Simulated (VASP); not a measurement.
Set up this calculation in VASP 6.6.1, as the native input.

* Task: single point
* Functional: PBE
* Potentials or basis: VASP PAW PBE potentials, release 64 (Si)
* Cutoff: 520 eV
* k mesh: 2 × 2 × 2
* Occupations: gaussian, width 0.02 eV
* Spin: no spin polarisation
* Dipole correction: no
* Further INCAR settings: LREAL = Auto; ALGO = Normal; EDIFF = 1e-06; NBANDS = 48

The structure of Si (a cell with a defect) lies in POSCAR:

```
Si
1.0
    0.0000000000      5.4300000000      5.4300000000
    5.4300000000      0.0000000000      5.4300000000
    5.4300000000      5.4300000000      0.0000000000
Si
17
Direct
   -0.0582977901      0.0194808471      0.0190709024
    0.1179478821      0.1155073665      0.1149493554
    0.0073037753     -0.0262778085      0.5091634438
    0.1179231123      0.1154971455      0.6509280847
    0.0073188766      0.5096490792     -0.0268870166
    0.1179761510      0.6513133517      0.1149986188
    0.0073290976      0.5095983425      0.5092215470
    0.1837934622      0.6055395028      0.6049757827
    0.4896798343     -0.0021831492     -0.0026385820
    0.5622299263      0.1460238490      0.1455109576
    0.4896616943     -0.0021830571      0.5144325967
    0.6355468692      0.1099877532      0.6268684162
    0.4896956722      0.5149085635     -0.0026654696
    0.6355507366      0.6273256906      0.1095560773
    0.5633263352      0.4789254144      0.4785213628
    0.6355651013      0.6273267956      0.6268402394
    1.0620972376      0.3127622468      0.3121952118
```

These files were run (other wordings do the same):

INCAR

```
ALGO     = Normal         # electronic algorithm
EDIFF    = 1E-6           # SCF threshold, eV
ENCUT    = 520            # plane-wave cutoff, eV
GGA      = PE             # functional
ISIF     = 2              # what is computed and relaxed
ISMEAR   = 0              # smearing method
LASPH    = True           # aspherical terms in the spheres
LCHARG   = True           # write CHGCAR
LELF     = True           # ELF
LREAL    = Auto         
LVHAR    = True         
LWAVE    = False          # write WAVECAR
NBANDS   = 48             # bands
NELM     = 80             # most SCF steps
PREC     = Accurate       # precision mode
SIGMA    = 0.02           # smearing width, eV
```

KPOINTS

```
k-points
0
Gamma
  2 2 2
```

Potentials or basis: VASP PAW PBE potentials, release 64 (Si).

Run with:

```console
$ cat potpaw_PBE.64/Si/POTCAR > POTCAR
$ mpirun -np 1 vasp_std > vasp.out
```

It gave:

```yaml
Pressure: 4.6 GPa
Largest_force: 0.023 eV/Å
Band_gap_on_the_k_mesh: 0.09 eV
```

Caveat: the k points lie up to 0.50 Å⁻¹ apart.

Run time: 3.8 min on 1 thread of AMD EPYC 9R45 (Zen 5), on a shared host, peak memory 0.42 GiB.
